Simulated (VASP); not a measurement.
# TaN (P6_3mc) in VASP: single point with PBE

Aim: the single point of TaN with PBE.

Everything below comes from runs of VASP 6.6.1. Logs are shortened: lines on timing, memory, paths and dates and some standing lists are left out, and cuts for length are marked.

## (1) The cell of the first run

Symmetry: P6_3mc, No. 186, hexagonal system. The conventional cell has a = 3.025 Å, b = 3.025 Å, c = 6.097 Å, α = 90.00°, β = 90.00°, γ = 120.00°. Ta (site symmetry 3m) has 4 N at 1.98 to 2.05 Å within 2.6 Å. Within 2.6 Å of N (site symmetry 3m) lie 4 Ta at 1.98 to 2.05 Å.

## (2) Single point, PBE (12.08 Å³/atom)

Input file INCAR:

```
SYSTEM = TaN
  PREC = Accurate
  ENCUT = 700
  EDIFF = 1E-6
  ISMEAR = 0
  SIGMA = 0.15
  LREAL = .FALSE.
  LASPH = .TRUE.
  NELM = 120
  ALGO = Normal
  ISIF = 2
  LWAVE = .FALSE.
  LCHARG = .TRUE.
  GGA = PE
  LELF = .TRUE.
  LVHAR = .TRUE.
  NBANDS = 26
  GGA_COMPAT = .FALSE.
```

Input file KPOINTS:

```
Automatic mesh
0
G
  18 18 8
  0 0 0
```

Input file POSCAR:

```
TaN
1.0
    3.0247027750      0.0000000000      0.0000000000
   -1.5123513875      2.6194694420      0.0000000000
    0.0000000000      0.0000000000      6.0965909133
Ta N
2 2
Direct
    0.3333333333      0.6666666667      0.0304880884
    0.6666666667      0.3333333333      0.5304880884
    0.3333333333      0.6666666667      0.3545119116
    0.6666666667      0.3333333333      0.8545119116
```

Potentials or basis: VASP PAW PBE potentials, release 64 (Ta_sv_GW, N).

The run is started by

```sh
cat potpaw_PBE.64/Ta_sv_GW/POTCAR potpaw_PBE.64/N/POTCAR > POTCAR
mpirun -np 1 vasp_std > vasp.out
```

OUTCAR:

```text
SYSTEM = TaN
   PREC = Accurate
   ENCUT = 700
   EDIFF = 1E-6
   ISMEAR = 0
   LREAL = .FALSE.
   LASPH = .TRUE.
   NELM = 120
   ISIF = 2
   GGA = PE

 ion  position               nearest neighbor table
   1  0.333  0.667  0.030-   3 1.98   4 2.05   4 2.05   4 2.05
   2  0.667  0.333  0.530-   4 1.98   3 2.05   3 2.05   3 2.05
   3  0.333  0.667  0.355-   1 1.98   2 2.05   2 2.05   2 2.05
   4  0.667  0.333  0.855-   2 1.98   1 2.05   1 2.05   1 2.05

  LATTYP: Found a hexagonal cell.
 ALAT       =     3.0247027750
 C/A-ratio  =     2.0156000000

  Lattice vectors:

 A1 = (   3.0247027750,   0.0000000000,   0.0000000000)
 A2 = (  -1.5123513875,   2.6194694420,   0.0000000000)
 A3 = (   0.0000000000,   0.0000000000,   6.0965909133)

Analysis of symmetry for initial positions (statically):
=====================================================================
 Subroutine PRICEL returns:
 Original cell was already a primitive cell.

 Routine SETGRP: Setting up the symmetry group for a
 hexagonal supercell.

 Subroutine GETGRP returns: Found 12 space group operations
 (whereof  6 operations were pure point group operations)
 out of a pool of 24 trial point group operations.

The static configuration has the point symmetry C_3v.
 The point group associated with its full space group is C_6v.

Analysis of symmetry for dynamics (positions and initial velocities):
=====================================================================
 Subroutine PRICEL returns:
 Original cell was already a primitive cell.

 Routine SETGRP: Setting up the symmetry group for a
 hexagonal supercell.

 Subroutine GETGRP returns: Found 12 space group operations
 (whereof  6 operations were pure point group operations)
 out of a pool of 24 trial point group operations.

The dynamic configuration has the point symmetry C_3v.
 The point group associated with its full space group is C_6v.

 Subroutine INISYM returns: Found 12 space group operations
 (whereof  6 operations are pure point group operations),
 and found     1 'primitive' translations

----------------------------------------------------------------------------------------

                                     Primitive cell

  volume of cell :      48.3040

  direct lattice vectors                    reciprocal lattice vectors
     3.024702775  0.000000000  0.000000000     0.330610997  0.190878348  0.000000000
    -1.512351388  2.619469442  0.000000000     0.000000000  0.381756696  0.000000000
     0.000000000  0.000000000  6.096590913     0.000000000  0.000000000  0.164026095

  length of vectors
     3.024702775  3.024702775  6.096590913     0.381756696  0.381756696  0.164026095

  position of ions in fractional coordinates (direct lattice)
     0.333333333  0.666666667  0.030488088
     0.666666667  0.333333333  0.530488088
     0.333333333  0.666666667  0.354511912
     0.666666667  0.333333333  0.854511912

  ion indices of the primitive-cell ions
   primitive index   ion index
                 1           1
                 2           2
                 3           3
                 4           4

----------------------------------------------------------------------------------------

 KPOINTS: Automatic mesh

Automatic generation of k-mesh.
 Grid dimensions read from file:
 generate k-points for:   18   18    8

 Generating k-lattice:

  Cartesian coordinates                     Fractional coordinates (reciprocal lattice)
     0.018367278  0.010604353  0.000000000     0.055555556 -0.000000000  0.000000000
     0.000000000  0.021208705  0.000000000     0.000000000  0.055555556  0.000000000
     0.000000000  0.000000000  0.020503262     0.000000000  0.000000000  0.125000000

  Length of vectors
     0.021208705  0.021208705  0.020503262

  Shift w.r.t. Gamma in fractional coordinates (k-lattice)
     0.000000000  0.000000000  0.000000000

 Subroutine IBZKPT returns following result:
 ===========================================

 Found    185 irreducible k-points:

 Following reciprocal coordinates:
            Coordinates               Weight
  0.000000  0.000000  0.000000      1.000000
  0.055556  0.000000  0.000000      6.000000
  0.111111  0.000000  0.000000      6.000000
  0.166667  0.000000  0.000000      6.000000
  0.222222  0.000000  0.000000      6.000000
  0.277778  0.000000  0.000000      6.000000
[... 16 lines left out ...]
  0.333333  0.111111  0.000000     12.000000
  0.388889  0.111111  0.000000     12.000000
 [... further k-points ...]
   k-points           NKPTS =    185   k-points in BZ     NKDIM =    185   number of bands    NBANDS=     26
   number of dos      NEDOS =    301   number of ions     NIONS =      4
   total plane-waves  NPLWV =  42336
   dimension x,y,z NGX =    28 NGY =   28 NGZ =   54
   dimension x,y,z NGXF=    56 NGYF=   56 NGZF=  108
   ions per type =               2   2
   NGX,Y,Z   is equivalent  to a cutoff of  15.39, 15.39, 14.73 a.u.
   NGXF,Y,Z  is equivalent  to a cutoff of  30.78, 30.78, 29.45 a.u.
 SYSTEM =  TaN
   PREC   = accura    normal or accurate (medium, high low for compatibility)
   ISTART =      0    job   : 0-new  1-cont  2-samecut
   ICHARG =      2    charge: 1-file 2-atom 10-const
   ISPIN  =      1    spin polarized calculation?
   LNONCOLLINEAR =      F non collinear calculations
   LSORBIT =      F    spin-orbit coupling
   LASPH  =      T    aspherical Exc in radial PAW
   ENCUT  =  700.0 eV  51.45 Ry    7.17 a.u.   6.53  6.53 13.15*2*pi/ulx,y,z
   NELM   =    120;   NELMIN=  2; NELMDL= -5     # of ELM steps
   EDIFF  = 0.1E-05   stopping-criterion for ELM
   LREAL  =      F    real-space projection
   EDIFFG = 0.1E-04   stopping-criterion for IOM
   NSW    =      0    number of steps for IOM
   IBRION =     -1    ionic relax: 0-MD 1-quasi-New 2-CG
   NFREE  =      0    steps in history (QN), initial steepest desc. (CG)
   ISIF   =      2    stress and relaxation
   ISYM   =      2    0-nonsym 1-usesym 2-fastsym
   POTIM  = 0.5000    time-step for ionic-motion
   TEBEG  =    0.0;   TEEND  =   0.0 temperature during run
   PSTRESS=    0.0 pullay stress
   NELECT =      36.0000    total number of electrons
   NUPDOWN=      -1.0000    fix difference up-down
   EMIN   =  10.00;   EMAX   =-10.00  energy-range for DOS
   EFERMI =   0.00;   METHOD = LEGACY
   ISMEAR =     0;   SIGMA  =   0.15  broadening in eV -4-tet -1-fermi 0-gaus
   EFERMI_NEDOS =   21; number of points for ismear=-14 and -15
   IALGO  =     38    algorithm
   IMIX   =      4    mixing-type and parameters
     AMIX     =   0.40;   BMIX     =  1.00
     AMIX_MAG =   1.60;   BMIX_MAG =  1.00
  volume/ion in A,a.u.               =      12.08        81.49
  Fermi-wavevector in a.u.,A,eV,Ry     =   1.484276  2.804875 29.974654  2.203075
  Thomas-Fermi vector in A             =   2.597833
   LORBIT       =      0    0 simple, 1 ext, 2 COOP (PROOUT), +10 PAW based schemes
   GGA     = PE    functional components
   LHFCALC =     F    Hartree Fock is set to
   AEXX    =    0.0000 exact exchange contribution
   IVDW    =     0    specifies the selected vdW correction
   LEPSILON=     F    determine dielectric tensor
   LRPA    =     F    only Hartree local field effects (RPA)
 non-spin polarized calculation
 Gauss-broadening in eV      SIGMA  =   0.15
  energy-cutoff  :      700.00
  volume of cell :       48.30
 maximum number of plane-waves:      2085
 NGX is ok and might be reduce to    28

 number of electron      36.0000001 magnetization

 Free energy of the ion-electron system (eV)
  ---------------------------------------------------
  ext. energy  EPLUGINS =         0.00000000
  ---------------------------------------------------
  free energy    TOTEN  =       -48.09710680 eV

  energy without entropy =      -48.08670518  energy(sigma->0) =      -48.09190599

 E-fermi :  10.9253     XC(G=0): -12.8432

 val. band max:       10.9055997980   @ k =   0.1111   0.0000   0.0000
 cond. band min:      10.9344247987   @ k =   0.2778   0.2778   0.1250
 fundamental gap:      0.0288250007
 Fermi energy:        10.9252872840

 k-point     1 :       0.0000    0.0000    0.0000
  band No.  band energies     occupation
      1     -57.6180      2.00000
      2     -57.6060      2.00000
      3     -24.5709      2.00000
      4     -24.1667      2.00000
      5     -23.8079      2.00000
      6     -23.8079      2.00000
[... 18 lines left out ...]
     25      16.4856      0.00000
     26      18.0402      0.00000

 k-point     2 :       0.0556    0.0000    0.0000
  band No.  band energies     occupation
      1     -57.6162      2.00000
      2     -57.6044      2.00000
      3     -24.5643      2.00000
      4     -24.1653      2.00000
      5     -23.8332      2.00000
      6     -23.8139      2.00000
[... 18 lines left out ...]
     25      16.7126      0.00000
     26      17.6883      0.00000

 k-point     3 :       0.1111    0.0000    0.0000
  band No.  band energies     occupation
      1     -57.6114      2.00000
      2     -57.6000      2.00000
      3     -24.5452      2.00000
      4     -24.1616      2.00000
      5     -23.9055      2.00000
      6     -23.8786      2.00000
[... 18 lines left out ...]
     25      17.3179      0.00000
     26      17.3999      0.00000

 k-point     4 :       0.1667    0.0000    0.0000
  band No.  band energies     occupation
      1     -57.6039      2.00000
      2     -57.5932      2.00000
      3     -24.5158      2.00000
      4     -24.1573      2.00000
      5     -24.0143      2.00000
      6     -23.9898      2.00000
[... 18 lines left out ...]
     25      17.1705      0.00000
     26      18.1564      0.00000
[... 496 lines left out ...]
      1     -57.5727      2.00000
      2     -57.5661      2.00000
      3     -24.4565      2.00000
      4     -24.4036      2.00000
      5     -24.3200      2.00000
      6     -24.1429      2.00000
[... 18 lines left out ...]
     25      17.4088      0.00000
     26      18.0982      0.00000

 k-point    23 :       0.3333    0.1111    0.0000
  band No.  band energies     occupation
      1     -57.5653      2.00000
      2     -57.5601      2.00000
      3     -24.5253      2.00000
      4     -24.4872      2.00000
      5     -24.3043      2.00000
      6     -24.1484      2.00000
[... 18 lines left out ...]
     25      17.2969      0.00000
     26      17.6949      0.00000

 k-point    24 :       0.3889    0.1111    0.0000
  band No.  band energies     occupation
      1     -57.5603      2.00000
      2     -57.5563      2.00000
      3     -24.5792      2.00000
      4     -24.5413      2.00000
      5     -24.2800      2.00000
      6     -24.1560      2.00000
[... 18 lines left out ...]
     25      16.7841      0.00000
     26      17.6594      0.00000

 [... further k-points ...]

------------------------ aborting loop because EDIFF is reached ----------------------------------------

  FORCE on cell =-STRESS in cart. coord.  units (eV):
  Direction    XX          YY          ZZ          XY          YZ          ZX
  --------------------------------------------------------------------------------------
  -------------------------------------------------------------------------------------
  Total        8.0486275      8.0486275      4.7539399      0.0000000      0.0000000     -0.0000000
  in kB      266.9619202    266.9619202    157.6816553      0.0000000      0.0000000     -0.0000000
  external PRESSURE =     230.5351652 kB  Pullay stress =       0.0000000 kB

 VOLUME and BASIS-vectors are now :
 -----------------------------------------------------------------------------
  energy-cutoff  :      700.00
  volume of cell :       48.30
      direct lattice vectors                 reciprocal lattice vectors
     3.024702775  0.000000000  0.000000000     0.330610997  0.190878348  0.000000000
    -1.512351388  2.619469442  0.000000000     0.000000000  0.381756696  0.000000000
     0.000000000  0.000000000  6.096590913     0.000000000  0.000000000  0.164026095

 POSITION                                       TOTAL-FORCE (eV/Angst)
 -----------------------------------------------------------------------------------
     -0.00000      1.74631      0.18587         0.000000      0.000000      0.869254
      1.51235      0.87316      3.23417        -0.000000      0.000000      0.869254
     -0.00000      1.74631      2.16131         0.000000     -0.000000     -0.869254
      1.51235      0.87316      5.20961        -0.000000      0.000000     -0.869254
 -----------------------------------------------------------------------------------
    total drift:                               -0.000000      0.000000     -0.000166

  FREE ENERGIE OF THE ION-ELECTRON SYSTEM (eV)
  ---------------------------------------------------
  free  energy   TOTEN  =       -48.0971068008 eV

  energy  without entropy=      -48.0867051827  energy(sigma->0) =      -48.09190599
```

It took 3.6 min on 1 thread of AMD EPYC 9R45 (Zen 5), shared host; peak memory 0.42 GiB.

Results:

| Property | Result |
| --- | --- |
| Free energy | -48.0971 eV |
| Pressure | 23.1 GPa |
| Largest force | 0.869 eV/Å |
| Band gap on the k mesh | zero (bands 18 and 19 overlap by 0.29 eV) |

Forces on the atoms (eV/Å):
```
Ta   0.000  0.000  0.869
Ta   0.000  0.000  0.869
N    0.000  0.000 -0.869
N    0.000  0.000 -0.869
```

Caveat: the stress differs along the axes, from 16 to 27 GPa; spin-orbit coupling is left out, which moves the levels of the heavy elements.

The gap in the log of VASP goes by the Fermi energy; the results here count the filled bands.